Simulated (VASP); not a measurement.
Set up this calculation in VASP 6.6.1, as the native input.

- Task: single point
- Functional: PBE
- Dispersion: D3(BJ)
- Potentials or basis: VASP PAW PBE potentials, release 64 (Mg, Se)
- Cutoff: 520 eV
- k mesh: 6 × 6 × 1
- Occupations: fermi-dirac, width 0.05 eV
- Spin: no spin polarisation
- Dipole correction: yes
- Further INCAR settings: ALGO = Normal; EDIFF = 1e-06; NBANDS = 16; NELMDL = -8

The structure of MgSe lies in POSCAR:

```
MgSe
1.0
    3.8544390642      0.0000000000      0.0000000000
    1.9272195321      3.3380421470      0.0000000000
    0.0000000000      0.0000000000     20.7207044760
Mg Se
2 2
Direct
    0.0000000000      0.0000000000      0.3860872592
    0.6666666667      0.6666666667      0.5379709136
    0.3333333333      0.3333333333      0.4620290864
    0.0000000000      0.0000000000      0.6139127408
```

The input as run:

INCAR

```
SYSTEM = MgSe
PREC = Accurate ; ENCUT = 520
EDIFF = 1E-6 ; ISMEAR = -1
SIGMA = 0.05 ; LREAL = .FALSE.
LASPH = .TRUE. ; NELM = 120
ALGO = Normal ; ISIF = 2
LWAVE = .FALSE. ; LCHARG = .FALSE.
LDIPOL = .TRUE. ; IDIPOL = 3
DIPOL = 0.5 0.5 0.500 ; GGA = PE
IVDW = 12 ; NBANDS = 16
GGA_COMPAT = .FALSE. ; NELMDL = -8
```

KPOINTS

```
Automatic mesh
0
G
  6 6 1
  0 0 0
```

Potentials or basis: VASP PAW PBE potentials, release 64 (Mg, Se).

Command:

```bash
$ cat potpaw_PBE.64/Mg/POTCAR potpaw_PBE.64/Se/POTCAR > POTCAR
$ mpirun -np 1 vasp_std > vasp.out
```

Results of the run:

* Largest force: 1.284 eV/Å
* Band gap on the k mesh: zero (bands 8 and 9 overlap by 0.50 eV)
* Dispersion energy per atom: -0.242 eV

Wall time 55 s on 1 thread of Intel Xeon 8481C, on a shared host, peak memory 0.38 GiB.
